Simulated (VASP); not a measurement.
# BaBe3 (P6_3/mmc) in VASP: single point with PBE

Aim: the single point of BaBe3 with PBE.

Program: VASP 6.6.1. These are calculated values, not measurements. Logs are shortened: lines on timing, memory, paths and dates and some standing lists are left out, and cuts for length are marked.

**1. The cell of the first run**

The structure is hexagonal, space group P6_3/mmc (No. 194). Conventional cell: a = 7.049 Å, b = 7.049 Å, c = 3.581 Å, α = 90.00°, β = 90.00°, γ = 120.00°. Ba (site symmetry -6m2) has 12 Be at 3.35 to 3.61 Å and 8 Ba at 3.58 to 4.45 Å within 4.5 Å. Be (site symmetry mm2) has 6 Be at 2.14 to 2.17 Å within 2.8 Å.

**2. Single point, PBE**

INCAR

```
SYSTEM = BaBe3
PREC = Accurate
ENCUT = 600
EDIFF = 1E-6
ISMEAR = 0
SIGMA = 0.1
LREAL = .False.
LASPH = .True.
NELM = 120
ALGO = Normal
ISIF = 2
LWAVE = .False.
LCHARG = .False.
GGA = PE
NBANDS = 26
GGA_COMPAT = .False.
```

KPOINTS

```
regular mesh
0
Gamma
  3 3 6
  0 0 0
```

POSCAR

```
BaBe3
1.0
    7.0490688003      0.0000000000      0.0000000000
   -3.5245344002      6.1046726541      0.0000000000
    0.0000000000      0.0000000000      3.5805169055
Ba Be
2 6
Direct
    0.3333333333      0.6666666667      0.2500000000
    0.6666666667      0.3333333333      0.7500000000
    0.8988953075      0.7977906151      0.2500000000
    0.1011046925      0.8988953075      0.7500000000
    0.2022093849      0.1011046925      0.2500000000
    0.1011046925      0.2022093849      0.7500000000
    0.8988953075      0.1011046925      0.2500000000
    0.7977906151      0.8988953075      0.7500000000
```

Potentials or basis: VASP PAW PBE potentials, release 64 (Ba_sv, Be).

Launch:

```console
cat potpaw_PBE.64/Ba_sv/POTCAR potpaw_PBE.64/Be/POTCAR > POTCAR
mpirun -np 1 vasp_std > vasp.out
```

OUTCAR:

```text
SYSTEM = BaBe3
   PREC = Accurate
   ENCUT = 600
   EDIFF = 1E-6
   ISMEAR = 0
   LREAL = .False.
   LASPH = .True.
   NELM = 120
   ISIF = 2
   GGA = PE

 ion  position               nearest neighbor table
   1  0.333  0.667  0.250-   4 3.35   4 3.35   8 3.35   8 3.35   6 3.35   6 3.35   2 4.45   2 4.45
                             2 4.45   2 4.45   2 4.45   2 4.45
   2  0.667  0.333  0.750-   7 3.35   7 3.35   5 3.35   5 3.35   3 3.35   3 3.35   1 4.45   1 4.45
                             1 4.45   1 4.45   1 4.45   1 4.45
   3  0.899  0.798  0.250-   5 2.14   7 2.14   8 2.17   8 2.17   4 2.17   4 2.17   2 3.35   2 3.35

   4  0.101  0.899  0.750-   8 2.14   6 2.14   3 2.17   3 2.17   5 2.17   5 2.17   1 3.35   1 3.35

   5  0.202  0.101  0.250-   3 2.14   7 2.14   6 2.17   6 2.17   4 2.17   4 2.17   2 3.35   2 3.35

   6  0.101  0.202  0.750-   8 2.14   4 2.14   5 2.17   5 2.17   7 2.17   7 2.17   1 3.35   1 3.35

   7  0.899  0.101  0.250-   5 2.14   3 2.14   6 2.17   6 2.17   8 2.17   8 2.17   2 3.35   2 3.35

   8  0.798  0.899  0.750-   6 2.14   4 2.14   3 2.17   3 2.17   7 2.17   7 2.17   1 3.35   1 3.35

  LATTYP: Found a hexagonal cell.
 ALAT       =     7.0490688003
 C/A-ratio  =     0.5079418299

  Lattice vectors:

 A1 = (   7.0490688003,   0.0000000000,   0.0000000000)
 A2 = (  -3.5245344002,   6.1046726541,   0.0000000000)
 A3 = (   0.0000000000,   0.0000000000,   3.5805169055)

Analysis of symmetry for initial positions (statically):
=====================================================================
 Subroutine PRICEL returns:
 Original cell was already a primitive cell.

 Routine SETGRP: Setting up the symmetry group for a
 hexagonal supercell.

 Subroutine GETGRP returns: Found 24 space group operations
 (whereof 12 operations were pure point group operations)
 out of a pool of 24 trial point group operations.

The static configuration has the point symmetry D_3d.
 The point group associated with its full space group is D_6h.

Analysis of symmetry for dynamics (positions and initial velocities):
=====================================================================
 Subroutine PRICEL returns:
 Original cell was already a primitive cell.

 Routine SETGRP: Setting up the symmetry group for a
 hexagonal supercell.

 Subroutine GETGRP returns: Found 24 space group operations
 (whereof 12 operations were pure point group operations)
 out of a pool of 24 trial point group operations.

The dynamic configuration has the point symmetry D_3d.
 The point group associated with its full space group is D_6h.

 Subroutine INISYM returns: Found 24 space group operations
 (whereof 12 operations are pure point group operations),
 and found     1 'primitive' translations

----------------------------------------------------------------------------------------

                                     Primitive cell

  volume of cell :     154.0777

  direct lattice vectors                    reciprocal lattice vectors
     7.049068800  0.000000000  0.000000000     0.141862710  0.081904474  0.000000000
    -3.524534400  6.104672654  0.000000000     0.000000000  0.163808947  0.000000000
     0.000000000  0.000000000  3.580516906     0.000000000  0.000000000  0.279289283

  length of vectors
     7.049068800  7.049068800  3.580516906     0.163808947  0.163808947  0.279289283

  position of ions in fractional coordinates (direct lattice)
     0.333333333  0.666666667  0.250000000
     0.666666667  0.333333333  0.750000000
     0.898895307  0.797790615  0.250000000
     0.101104693  0.898895307  0.750000000
     0.202209385  0.101104693  0.250000000
     0.101104693  0.202209385  0.750000000
     0.898895307  0.101104693  0.250000000
     0.797790615  0.898895307  0.750000000

  ion indices of the primitive-cell ions
   primitive index   ion index
                 1           1
                 2           2
                 3           3
                 4           4
                 5           5
                 6           6
                 7           7
                 8           8

----------------------------------------------------------------------------------------

 KPOINTS: regular mesh

Automatic generation of k-mesh.
 Grid dimensions read from file:
 generate k-points for:    3    3    6

 Generating k-lattice:

  Cartesian coordinates                     Fractional coordinates (reciprocal lattice)
     0.047287570  0.027301491  0.000000000     0.333333333  0.000000000  0.000000000
     0.000000000  0.054602982  0.000000000     0.000000000  0.333333333  0.000000000
     0.000000000  0.000000000  0.046548214     0.000000000  0.000000000  0.166666667

  Length of vectors
     0.054602982  0.054602982  0.046548214

  Shift w.r.t. Gamma in fractional coordinates (k-lattice)
     0.000000000  0.000000000  0.000000000

 Subroutine IBZKPT returns following result:
 ===========================================

 Found     12 irreducible k-points:

 Following reciprocal coordinates:
            Coordinates               Weight
  0.000000  0.000000  0.000000      1.000000
  0.333333 -0.000000  0.000000      6.000000
  0.333333  0.333333  0.000000      2.000000
  0.000000  0.000000  0.166667      2.000000
  0.333333 -0.000000  0.166667     12.000000
  0.333333  0.333333  0.166667      4.000000
  0.000000  0.000000  0.333333      2.000000
  0.333333 -0.000000  0.333333     12.000000
  0.333333  0.333333  0.333333      4.000000
  0.000000  0.000000  0.500000      1.000000
  0.333333 -0.000000  0.500000      6.000000
  0.333333  0.333333  0.500000      2.000000
   k-points           NKPTS =     12   k-points in BZ     NKDIM =     12   number of bands    NBANDS=     26
   number of dos      NEDOS =    301   number of ions     NIONS =      8
   total plane-waves  NPLWV =  94080
   dimension x,y,z NGX =    56 NGY =   56 NGZ =   30
   dimension x,y,z NGXF=   112 NGYF=  112 NGZF=   60
   ions per type =               2   6
   NGX,Y,Z   is equivalent  to a cutoff of  13.21, 13.21, 13.93 a.u.
   NGXF,Y,Z  is equivalent  to a cutoff of  26.41, 26.41, 27.86 a.u.
 SYSTEM =  BaBe3
   PREC   = accura    normal or accurate (medium, high low for compatibility)
   ISTART =      0    job   : 0-new  1-cont  2-samecut
   ICHARG =      2    charge: 1-file 2-atom 10-const
   ISPIN  =      1    spin polarized calculation?
   LNONCOLLINEAR =      F non collinear calculations
   LSORBIT =      F    spin-orbit coupling
   LASPH  =      T    aspherical Exc in radial PAW
   ENCUT  =  600.0 eV  44.10 Ry    6.64 a.u.  14.08 14.08  7.15*2*pi/ulx,y,z
   NELM   =    120;   NELMIN=  2; NELMDL= -5     # of ELM steps
   EDIFF  = 0.1E-05   stopping-criterion for ELM
   LREAL  =      F    real-space projection
   EDIFFG = 0.1E-04   stopping-criterion for IOM
   NSW    =      0    number of steps for IOM
   IBRION =     -1    ionic relax: 0-MD 1-quasi-New 2-CG
   NFREE  =      0    steps in history (QN), initial steepest desc. (CG)
   ISIF   =      2    stress and relaxation
   ISYM   =      2    0-nonsym 1-usesym 2-fastsym
   POTIM  = 0.5000    time-step for ionic-motion
   TEBEG  =    0.0;   TEEND  =   0.0 temperature during run
   PSTRESS=    0.0 pullay stress
   NELECT =      32.0000    total number of electrons
   NUPDOWN=      -1.0000    fix difference up-down
   EMIN   =  10.00;   EMAX   =-10.00  energy-range for DOS
   EFERMI =   0.00;   METHOD = LEGACY
   ISMEAR =     0;   SIGMA  =   0.10  broadening in eV -4-tet -1-fermi 0-gaus
   EFERMI_NEDOS =   21; number of points for ismear=-14 and -15
   IALGO  =     38    algorithm
   IMIX   =      4    mixing-type and parameters
     AMIX     =   0.40;   BMIX     =  1.00
     AMIX_MAG =   1.60;   BMIX_MAG =  1.00
  volume/ion in A,a.u.               =      19.26       129.97
  Fermi-wavevector in a.u.,A,eV,Ry     =   0.969493  1.832077 12.788354  0.939918
  Thomas-Fermi vector in A             =   2.099551
   LORBIT       =      0    0 simple, 1 ext, 2 COOP (PROOUT), +10 PAW based schemes
   GGA     = PE    functional components
   LHFCALC =     F    Hartree Fock is set to
   AEXX    =    0.0000 exact exchange contribution
   IVDW    =     0    specifies the selected vdW correction
   LEPSILON=     F    determine dielectric tensor
   LRPA    =     F    only Hartree local field effects (RPA)
 non-spin polarized calculation
 Gauss-broadening in eV      SIGMA  =   0.10
  energy-cutoff  :      600.00
  volume of cell :      154.08
 maximum number of plane-waves:      5160
   NGX = 29   NGY = 29   NGZ = 15

 number of electron      32.0000001 magnetization

 Free energy of the ion-electron system (eV)
  ---------------------------------------------------
  ext. energy  EPLUGINS =         0.00000000
  ---------------------------------------------------
  free energy    TOTEN  =       -24.00335605 eV

  energy without entropy =      -23.99493877  energy(sigma->0) =      -23.99914741

 E-fermi :   2.9984     XC(G=0):  -8.9355

 val. band max:        2.9122377786   @ k =   0.0000   0.0000   0.0000
 cond. band min:       3.0398919950   @ k =   0.3333   0.3333   0.3333
 fundamental gap:      0.1276542164
 Fermi energy:         2.9983914009

 k-point     1 :       0.0000    0.0000    0.0000
  band No.  band energies     occupation
      1     -24.9435      2.00000
      2     -24.8978      2.00000
      3     -10.2837      2.00000
      4     -10.2837      2.00000
      5     -10.0013      2.00000
      6     -10.0013      2.00000
[... 18 lines left out ...]
     25       6.5084      0.00000
     26       7.5909      0.00000

 k-point     2 :       0.3333   -0.0000    0.0000
  band No.  band energies     occupation
      1     -24.9339      2.00000
      2     -24.9075      2.00000
      3     -10.3208      2.00000
      4     -10.2589      2.00000
      5     -10.0398      2.00000
      6      -9.9618      2.00000
[... 18 lines left out ...]
     25       7.8171      0.00000
[... 260 lines left out ...]
     25       8.0287      0.00000
     26       8.0435      0.00000

 k-point    12 :       0.3333    0.3333    0.5000
  band No.  band energies     occupation
      1     -24.7406      2.00000
      2     -24.7406      2.00000
      3     -11.1084      2.00000
      4     -11.1084      2.00000
      5      -9.9054      2.00000
      6      -9.9054      2.00000
[... 18 lines left out ...]
     25       8.6133      0.00000
     26       8.6165      0.00000

------------------------ aborting loop because EDIFF is reached ----------------------------------------

  FORCE on cell =-STRESS in cart. coord.  units (eV):
  Direction    XX          YY          ZZ          XY          YZ          ZX
  --------------------------------------------------------------------------------------
  -------------------------------------------------------------------------------------
  Total        0.3681700      0.3681700      0.4020807     -0.0000000      0.0000000      0.0000000
  in kB        3.8284155      3.8284155      4.1810365     -0.0000000      0.0000000      0.0000000
  external PRESSURE =       3.9459559 kB  Pullay stress =       0.0000000 kB

 VOLUME and BASIS-vectors are now :
 -----------------------------------------------------------------------------
  energy-cutoff  :      600.00
  volume of cell :      154.08
      direct lattice vectors                 reciprocal lattice vectors
     7.049068800  0.000000000  0.000000000     0.141862710  0.081904474  0.000000000
    -3.524534400  6.104672654  0.000000000     0.000000000  0.163808947  0.000000000
     0.000000000  0.000000000  3.580516906     0.000000000  0.000000000  0.279289283

 POSITION                                       TOTAL-FORCE (eV/Angst)
 -----------------------------------------------------------------------------------
     -0.00000      4.06978      0.89513        -0.000000      0.000000     -0.000000
      3.52453      2.03489      2.68539        -0.000000     -0.000000     -0.000000
      3.52453      4.87025      0.89513         0.000000     -0.010578     -0.000000
     -2.45549      5.48746      2.68539         0.009161     -0.005289      0.000000
      1.06904      0.61721      0.89513         0.009161      0.005289      0.000000
      0.00000      1.23442      2.68539        -0.000000      0.010578      0.000000
      5.98003      0.61721      0.89513        -0.009161      0.005289     -0.000000
      2.45549      5.48746      2.68539        -0.009161     -0.005289     -0.000000
 -----------------------------------------------------------------------------------
    total drift:                               -0.000000      0.000000     -0.000000

  FREE ENERGIE OF THE ION-ELECTRON SYSTEM (eV)
  ---------------------------------------------------
  free  energy   TOTEN  =       -24.0033560518 eV

  energy  without entropy=      -23.9949387660  energy(sigma->0) =      -23.99914741
```

Wall time 98 s (1 thread of Intel Xeon 8481C, shared host); peak memory 0.31 GiB.

Results:

* Free energy: -24.0034 eV
* Pressure: 0.4 GPa
* Largest force: 0.011 eV/Å
* Band gap on the k mesh: zero (bands 16 and 17 overlap by 1.45 eV)

Forces on the atoms (eV/Å):
```
Ba   0.000  0.000  0.000
Ba   0.000  0.000  0.000
Be   0.000 -0.011  0.000
Be   0.009 -0.005  0.000
Be   0.009  0.005  0.000
Be   0.000  0.011  0.000
Be  -0.009  0.005  0.000
Be  -0.009 -0.005  0.000
```

Caveat: spin-orbit coupling is left out, which moves the levels of the heavy elements.

The gap in the log of VASP goes by the Fermi energy; the results here count the filled bands.